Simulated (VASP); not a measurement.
Input of a VASP 6.6.1 run:

File INCAR:

```
SYSTEM = Ni
PREC = Accurate ; ENCUT = 600
EDIFF = 1E-6 ; ISMEAR = -1
SIGMA = 0.1 ; LREAL = .FALSE.
LASPH = .TRUE. ; NELM = 200
ALGO = Normal ; ISIF = 2
LWAVE = .FALSE. ; LCHARG = .TRUE.
ISPIN = 2 ; MAGMOM = 1
LORBIT = 11 ; LMAXMIX = 4
GGA = PS ; LELF = .TRUE.
LVHAR = .TRUE. ; NBANDS = 15
GGA_COMPAT = .FALSE.
```

Contents of KPOINTS:

```
Automatic mesh
0
G
  13 13 13
  0 0 0
```

Contents of POSCAR:

```
Ni
1.0
    0.0000000000      1.7334634896      1.7334634896
    1.7334634896      0.0000000000      1.7334634896
    1.7334634896      1.7334634896      0.0000000000
Ni
1
Direct
    0.0000000000      0.0000000000      0.0000000000
```

Potentials or basis: VASP PAW PBE potentials, release 64 (Ni).

Run with:

```console
$ cat potpaw_PBE.64/Ni/POTCAR > POTCAR
$ mpirun -np 1 vasp_std > vasp.out
```

Question: Predict the pressure.

Answer: -0.6 GPa.

Question: Predict the net moment.

Answer: 0.61 μB per cell.

Question: What does it give for the site moments?

Answer: Ni +0.62 μB.

Caveat: the PAW data sets were made with another functional, which shifts forces and pressure a little.

The PBEsol single point behind this took 31 s on one MPI rank of Intel Xeon 8481C. The host was shared, so the time is rough.
